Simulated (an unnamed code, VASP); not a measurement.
**CdWO3: VASP beside the unnamed code**

Contents of POSCAR:

```
CdWO3
1.0
    2.3841470000     -1.7577480000     -4.3802890000
    0.0000000000      2.9620630000     -4.3802890000
    3.4797480000      1.7577480000      4.3802890000
Cd W O
2 2 6
Direct
    0.3420000000      0.3420000000      0.0260000000
    0.6580000000      0.6580000000      0.9740000000
    0.1560000000      0.1560000000      0.4680000000
    0.8440000000      0.8440000000      0.5320000000
    0.5400000000      0.9700000000      0.7700000000
    0.2600000000      0.5400000000      0.7700000000
    0.9700000000      0.2600000000      0.7700000000
    0.4600000000      0.0300000000      0.2300000000
    0.7400000000      0.4600000000      0.2300000000
    0.0300000000      0.7400000000      0.2300000000
```

INCAR.step1

```
ALGO = Normal
EDIFF = 1E-4
ENCUT = 520
GGA = PE
ISMEAR = 0
LASPH = T
LCHARG = F
LREAL = F
LWAVE = T
NBANDS = 55
NELM = 60
PREC = Accurate
SIGMA = 0.0336
```

File INCAR.step2:

```
ALGO = Normal
EDIFF = 1E-7
ENCUT = 520
ISIF = 2
ISMEAR = 0
ISTART = 1
LASPH = T
LCHARG = T
LELF = T
LMIXTAU = T
LREAL = F
LVHAR = T
LWAVE = F
METAGGA = R2SCAN
NBANDS = 55
NELM = 60
PREC = Accurate
SIGMA = 0.0336
```

The input KPOINTS:

```
k-points
0
Gamma
  6 6 6
```

Input for the unnamed code:

```yaml
crystal:
  lattice:
    - [2.384147, -1.757748, -4.380289]
    - [0.0, 2.962063, -4.380289]
    - [3.479748, 1.757748, 4.380289]
  atoms:
    - { symbol: Cd, position: [0.342, 0.342, 0.026] }
    - { symbol: Cd, position: [0.658, 0.658, 0.974] }
    - { symbol: W, position: [0.156, 0.156, 0.468] }
    - { symbol: W, position: [0.844, 0.844, 0.532] }
    - { symbol: O, position: [0.54, 0.97, 0.77] }
    - { symbol: O, position: [0.26, 0.54, 0.77] }
    - { symbol: O, position: [0.97, 0.26, 0.77] }
    - { symbol: O, position: [0.46, 0.03, 0.23] }
    - { symbol: O, position: [0.74, 0.46, 0.23] }
    - { symbol: O, position: [0.03, 0.74, 0.23] }
  symmetry: { tolerance: 0.0003 }
kpoints:
  mp_grid: { grid: [6, 6, 6], shift: [0, 0, 0] }
  band_path:
    path:
      - [0.0, 0.0, 0.0]
      - [0.0, 0.0, -0.5]
      - [0.27135945, -0.27135945, -0.5]
      - [0.45728109, -0.27135945, -0.22864055]
      - [0.0, -0.5, 0.0]
      - [0.0, 0.0, 0.0]
      - [0.36432027, -0.36432027, 0.0]
      - [0.36432027, -0.27135945, -0.36432027]
      - [0.5, 0.0, -0.5]
      - [0.0, 0.0, 0.0]
    npoints: 6
magnetization:
  spin_polarized: false
scf:
  occupations: { method: gaussian, width: 0.0336 }
  lower_state_search: "off"
  max_iter: 200
hamiltonian:
  pseudopotentials: { kind: paw }
  xc: r2scan
basis:
  ecutwfc: 500
  fft_grid_basis: typed
output:
  forces: true
  stress: true
  eigenvalues: true
  bader: true
  populations: true
  elf: true
  write_potential: true
  volumetric_format: npy
  dos:
    e_range: [-12, 8]
    de: 0.05
    projected: { site_lists: { Cd: [Cd], O: [O], W: [W] } }
checkpoint:
  read: saved_state
```

Alike in both runs: task single point; functional r2SCAN; k mesh 6 × 6 × 6; occupations gaussian, width 0.0336 eV; no spin polarisation.

```csv
,VASP,unnamed code
version,VASP 6.6.1,unnamed code
potentials or method,"VASP PAW PBE potentials, release 64 (Cd, W_sv, O)",PAW plane waves
plane-wave cutoff (eV),520,500
valence electrons in the cell,88,104
```

The unnamed code gave:

| Item | Value |
| --- | --- |
| pressure (GPa) | 9.1 |
| traceless stress, the component that is largest in VASP (GPa) | 6.56 |
| rms of the force components (eV/Å) | 3.483 |

Task: Estimate VASP's values.

Result: Pressure (GPa): 12.6; traceless stress, the component that is largest in VASP (GPa): 6.94; rms of the force components (eV/Å): 3.653.

VASP's potentials were made for PBE, not for r2SCAN. Atom by atom the forces differ by 0.190 eV/Å (rms over components). VASP's potentials hold 88 valence electrons a cell and the unnamed code's 104, so a difference there can come from the potentials and not from the codes. The unnamed code's warnings: structure snapped to symmetry.

Spin-orbit coupling is off throughout.
